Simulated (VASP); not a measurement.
A run of VASP 6.6.1:

The input INCAR:

```
PREC = Accurate
ENCUT = 600
EDIFF = 1E-6
ISMEAR = 0
SIGMA = 0.01
LREAL = F
LASPH = T
NELM = 120
ALGO = Normal
ISIF = 2
LWAVE = F
LCHARG = F
GGA = PE
NBANDS = 11
GGA_COMPAT = F
```

The input KPOINTS:

```
regular mesh
0
Gamma
  12 12 12
```

File POSCAR:

```
BN
1.0
    0.0000000000      1.8001629998      1.8001629998
    1.8001629998      0.0000000000      1.8001629998
    1.8001629998      1.8001629998      0.0000000000
B N
1 1
Direct
    0.0000000000      0.0000000000      0.0000000000
    0.2500000000      0.2500000000      0.2500000000
```

Potentials or basis: VASP PAW PBE potentials, release 64 (B, N).

Launch:

```bash
$ cat potpaw_PBE.64/B/POTCAR potpaw_PBE.64/N/POTCAR > POTCAR
$ mpirun -np 1 vasp_std > vasp.out
```

Hardware: 1 thread of Intel Xeon 8481C, with other jobs on the host.

How long does it take, and how much memory?

It took 10 s on 1 thread of Intel Xeon 8481C, with other jobs on the host, peak memory 0.13 GiB. Counts: scf iterations 12, k points 72.
